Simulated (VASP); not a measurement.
# W (Im-3m) in VASP: single point with LDA

Aim: the single point of W with LDA.

Program: VASP 6.6.1. These are calculated values, not measurements. Logs are shortened: lines on timing, memory, paths and dates and some standing lists are left out, and cuts for length are marked.

## (1) The cell of the first run

It takes space group Im-3m (No. 229, cubic). Conventional cell: a = 3.136 Å, b = 3.136 Å, c = 3.136 Å, α = 90.00°, β = 90.00°, γ = 90.00°. W (site symmetry m-3m) has 14 W at 2.72 to 3.14 Å within 3.6 Å.

## (2) Single point, LDA

INCAR

```
PREC = Accurate
ENCUT = 500
EDIFF = 1E-6
ISMEAR = 0
SIGMA = 0.1
LREAL = False
LASPH = True
NELM = 120
ALGO = Normal
ISIF = 2
LWAVE = False
LCHARG = False
NBANDS = 13
GGA_COMPAT = False
```

KPOINTS

```
regular mesh
0
Gamma
  18 18 18
```

POSCAR

```
W
1.0
   -1.5680682432      1.5680682432      1.5680682432
    1.5680682432     -1.5680682432      1.5680682432
    1.5680682432      1.5680682432     -1.5680682432
W
1
Direct
    0.0000000000      0.0000000000      0.0000000000
```

Potentials or basis: VASP PAW LDA potentials, release 64 (W_sv).

On the command line:

```bash
$ cat potpaw_LDA.64/W_sv/POTCAR > POTCAR
$ mpirun -np 1 vasp_std > vasp.out
```

OUTCAR:

```text
PREC = Accurate
   ENCUT = 500
   EDIFF = 1E-6
   ISMEAR = 0
   LREAL = False
   LASPH = True
   NELM = 120
   ISIF = 2

 ion  position               nearest neighbor table
   1  0.000  0.000  0.000-

  LATTYP: Found a body centered cubic cell.
 ALAT       =     3.1361364864

  Lattice vectors:

 A1 = (  -1.5680682432,   1.5680682432,   1.5680682432)
 A2 = (   1.5680682432,  -1.5680682432,   1.5680682432)
 A3 = (   1.5680682432,   1.5680682432,  -1.5680682432)

Analysis of symmetry for initial positions (statically):
=====================================================================
 Subroutine PRICEL returns:
 Original cell was already a primitive cell.

 Routine SETGRP: Setting up the symmetry group for a
 body centered cubic supercell.

 Subroutine GETGRP returns: Found 48 space group operations
 (whereof 48 operations were pure point group operations)
 out of a pool of 48 trial point group operations.

The static configuration has the point symmetry O_h .

Analysis of symmetry for dynamics (positions and initial velocities):
=====================================================================
 Subroutine PRICEL returns:
 Original cell was already a primitive cell.

 Routine SETGRP: Setting up the symmetry group for a
 body centered cubic supercell.

 Subroutine GETGRP returns: Found 48 space group operations
 (whereof 48 operations were pure point group operations)
 out of a pool of 48 trial point group operations.

The dynamic configuration has the point symmetry O_h .

 Subroutine INISYM returns: Found 48 space group operations
 (whereof 48 operations are pure point group operations),
 and found     1 'primitive' translations

----------------------------------------------------------------------------------------

                                     Primitive cell

  volume of cell :      15.4225

  direct lattice vectors                    reciprocal lattice vectors
    -1.568068243  1.568068243  1.568068243     0.000000000  0.318863673  0.318863673
     1.568068243 -1.568068243  1.568068243     0.318863673  0.000000000  0.318863673
     1.568068243  1.568068243 -1.568068243     0.318863673  0.318863673  0.000000000

  length of vectors
     2.715973867  2.715973867  2.715973867     0.450941331  0.450941331  0.450941331

  position of ions in fractional coordinates (direct lattice)
     0.000000000  0.000000000  0.000000000

  ion indices of the primitive-cell ions
   primitive index   ion index
                 1           1

----------------------------------------------------------------------------------------

 KPOINTS: regular mesh

Automatic generation of k-mesh.
 Grid dimensions read from file:
 generate k-points for:   18   18   18

 Generating k-lattice:

  Cartesian coordinates                     Fractional coordinates (reciprocal lattice)
     0.000000000  0.017714649  0.017714649     0.055555556  0.000000000  0.000000000
     0.017714649  0.000000000  0.017714649     0.000000000  0.055555556  0.000000000
     0.017714649  0.017714649  0.000000000     0.000000000  0.000000000  0.055555556

  Length of vectors
     0.025052296  0.025052296  0.025052296

  Shift w.r.t. Gamma in fractional coordinates (k-lattice)
     0.000000000  0.000000000  0.000000000

 Subroutine IBZKPT returns following result:
 ===========================================

 Found    195 irreducible k-points:

 Following reciprocal coordinates:
            Coordinates               Weight
  0.000000  0.000000  0.000000      1.000000
  0.055556  0.000000  0.000000     12.000000
  0.111111  0.000000  0.000000     12.000000
  0.166667  0.000000  0.000000     12.000000
  0.222222  0.000000  0.000000     12.000000
  0.277778  0.000000  0.000000     12.000000
[... 16 lines left out ...]
  0.333333  0.111111  0.000000     48.000000
  0.388889  0.111111  0.000000     48.000000
 [... further k-points ...]
   k-points           NKPTS =    195   k-points in BZ     NKDIM =    195   number of bands    NBANDS=     13
   number of dos      NEDOS =    301   number of ions     NIONS =      1
   total plane-waves  NPLWV =   8000
   dimension x,y,z NGX =    20 NGY =   20 NGZ =   20
   dimension x,y,z NGXF=    40 NGYF=   40 NGZF=   40
   ions per type =               1
   NGX,Y,Z   is equivalent  to a cutoff of  12.24, 12.24, 12.24 a.u.
   NGXF,Y,Z  is equivalent  to a cutoff of  24.48, 24.48, 24.48 a.u.
 SYSTEM =  unknown system
   PREC   = accura    normal or accurate (medium, high low for compatibility)
   ISTART =      0    job   : 0-new  1-cont  2-samecut
   ICHARG =      2    charge: 1-file 2-atom 10-const
   ISPIN  =      1    spin polarized calculation?
   LNONCOLLINEAR =      F non collinear calculations
   LSORBIT =      F    spin-orbit coupling
   LASPH  =      T    aspherical Exc in radial PAW
   ENCUT  =  500.0 eV  36.75 Ry    6.06 a.u.   4.95  4.95  4.95*2*pi/ulx,y,z
   NELM   =    120;   NELMIN=  2; NELMDL= -5     # of ELM steps
   EDIFF  = 0.1E-05   stopping-criterion for ELM
   LREAL  =      F    real-space projection
   EDIFFG = 0.1E-04   stopping-criterion for IOM
   NSW    =      0    number of steps for IOM
   IBRION =     -1    ionic relax: 0-MD 1-quasi-New 2-CG
   NFREE  =      0    steps in history (QN), initial steepest desc. (CG)
   ISIF   =      2    stress and relaxation
   ISYM   =      2    0-nonsym 1-usesym 2-fastsym
   POTIM  = 0.5000    time-step for ionic-motion
   TEBEG  =    0.0;   TEEND  =   0.0 temperature during run
   PSTRESS=    0.0 pullay stress
   NELECT =      14.0000    total number of electrons
   NUPDOWN=      -1.0000    fix difference up-down
   EMIN   =  10.00;   EMAX   =-10.00  energy-range for DOS
   EFERMI =   0.00;   METHOD = LEGACY
   ISMEAR =     0;   SIGMA  =   0.10  broadening in eV -4-tet -1-fermi 0-gaus
   EFERMI_NEDOS =   21; number of points for ismear=-14 and -15
   IALGO  =     38    algorithm
   IMIX   =      4    mixing-type and parameters
     AMIX     =   0.40;   BMIX     =  1.00
     AMIX_MAG =   1.60;   BMIX_MAG =  1.00
  volume/ion in A,a.u.               =      15.42       104.08
  Fermi-wavevector in a.u.,A,eV,Ry     =   1.585134  2.995468 34.186661  2.512649
  Thomas-Fermi vector in A             =   2.684645
   LORBIT       =      0    0 simple, 1 ext, 2 COOP (PROOUT), +10 PAW based schemes
   GGA     = CA    functional components
   LHFCALC =     F    Hartree Fock is set to
   AEXX    =    0.0000 exact exchange contribution
   IVDW    =     0    specifies the selected vdW correction
   LEPSILON=     F    determine dielectric tensor
   LRPA    =     F    only Hartree local field effects (RPA)
 non-spin polarized calculation
 Gauss-broadening in eV      SIGMA  =   0.10
  energy-cutoff  :      500.00
  volume of cell :       15.42
 maximum number of plane-waves:       405
   NGX =  9   NGY =  9   NGZ =  9

 number of electron      14.0000004 magnetization

 Free energy of the ion-electron system (eV)
  ---------------------------------------------------
  ext. energy  EPLUGINS =         0.00000000
  ---------------------------------------------------
  free energy    TOTEN  =       -14.10070685 eV

  energy without entropy =      -14.09695919  energy(sigma->0) =      -14.09883302

 E-fermi :  11.7100     XC(G=0): -13.9846

 val. band max:       11.6874049015   @ k =   0.3889   0.0556   0.0556
 cond. band min:      11.7107719441   @ k =  -0.2778   0.3333   0.2222
 fundamental gap:      0.0233670426
 Fermi energy:        11.7099644707

 k-point     1 :       0.0000    0.0000    0.0000
  band No.  band energies     occupation
      1     -61.9929      2.00000
      2     -25.7568      2.00000
      3     -25.7568      2.00000
      4     -25.7568      2.00000
      5       2.0296      2.00000
      6      10.4141      2.00000
      7      10.4141      2.00000
      8      10.4141      2.00000
      9      13.9749      0.00000
     10      13.9749      0.00000
     11      26.3593      0.00000
     12      26.3593      0.00000
     13      26.3593      0.00000

 k-point     2 :       0.0556    0.0000    0.0000
  band No.  band energies     occupation
      1     -61.9882      2.00000
      2     -25.8040      2.00000
      3     -25.7714      2.00000
      4     -25.7571      2.00000
      5       2.1855      2.00000
      6      10.3191      2.00000
      7      10.3940      2.00000
      8      10.5643      2.00000
      9      13.8203      0.00000
     10      13.9755      0.00000
     11      26.4943      0.00000
     12      26.6220      0.00000
     13      26.7505      0.00000

 k-point     3 :       0.1111    0.0000    0.0000
  band No.  band energies     occupation
      1     -61.9747      2.00000
      2     -25.9381      2.00000
      3     -25.8131      2.00000
      4     -25.7579      2.00000
      5       2.6346      2.00000
      6      10.0570      2.00000
      7      10.3058      2.00000
      8      11.0101      2.00000
      9      13.4914      0.00000
     10      13.9851      0.00000
     11      26.8368      0.00000
     12      27.3859      0.00000
     13      27.7556      0.00000
[... 305 lines left out ...]
 k-point    23 :       0.3333    0.1111    0.0000
  band No.  band energies     occupation
      1     -61.8494      2.00000
      2     -27.0041      2.00000
      3     -26.2121      2.00000
      4     -25.8279      2.00000
      5       5.7834      2.00000
      6       8.3151      2.00000
      7      10.4912      2.00000
      8      13.6862      0.00000
      9      14.8993      0.00000
     10      17.3134      0.00000
     11      24.1095      0.00000
     12      25.3794      0.00000
     13      30.0512      0.00000

 k-point    24 :       0.3889    0.1111    0.0000
  band No.  band energies     occupation
      1     -61.8365      2.00000
      2     -27.1018      2.00000
      3     -26.2603      2.00000
      4     -25.8297      2.00000
      5       5.7494      2.00000
      6       8.1697      2.00000
      7      11.2697      2.00000
      8      13.7722      0.00000
      9      15.1557      0.00000
     10      18.4059      0.00000
     11      23.0540      0.00000
     12      24.5086      0.00000
     13      29.0111      0.00000

 [... further k-points ...]

------------------------ aborting loop because EDIFF is reached ----------------------------------------

  FORCE on cell =-STRESS in cart. coord.  units (eV):
  Direction    XX          YY          ZZ          XY          YZ          ZX
  --------------------------------------------------------------------------------------
  -------------------------------------------------------------------------------------
  Total        0.1794048      0.1794048      0.1794048      0.0000000      0.0000000     -0.0000000
  in kB       18.6375935     18.6375935     18.6375935      0.0000000      0.0000000     -0.0000000
  external PRESSURE =      18.6375935 kB  Pullay stress =       0.0000000 kB

 VOLUME and BASIS-vectors are now :
 -----------------------------------------------------------------------------
  energy-cutoff  :      500.00
  volume of cell :       15.42
      direct lattice vectors                 reciprocal lattice vectors
    -1.568068243  1.568068243  1.568068243     0.000000000  0.318863673  0.318863673
     1.568068243 -1.568068243  1.568068243     0.318863673  0.000000000  0.318863673
     1.568068243  1.568068243 -1.568068243     0.318863673  0.318863673  0.000000000

 POSITION                                       TOTAL-FORCE (eV/Angst)
 -----------------------------------------------------------------------------------
      0.00000      0.00000      0.00000         0.000000      0.000000     -0.000000
 -----------------------------------------------------------------------------------
    total drift:                                0.000000     -0.000000      0.000000

  FREE ENERGIE OF THE ION-ELECTRON SYSTEM (eV)
  ---------------------------------------------------
  free  energy   TOTEN  =       -14.1007068453 eV

  energy  without entropy=      -14.0969591878  energy(sigma->0) =      -14.09883302
```

It took 33 s on 1 thread of Intel Xeon 8481C, shared host; peak memory 0.14 GiB.

Results:

| Quantity | Value |
| --- | --- |
| Free energy | -14.1007 eV |
| Pressure | 1.9 GPa |
| Band gap on the k mesh | zero (bands 7 and 8 overlap by 6.65 eV) |

Caveat: spin-orbit coupling is left out, which moves the levels of the heavy elements.

The gap in the log of VASP goes by the Fermi energy; the results here count the filled bands.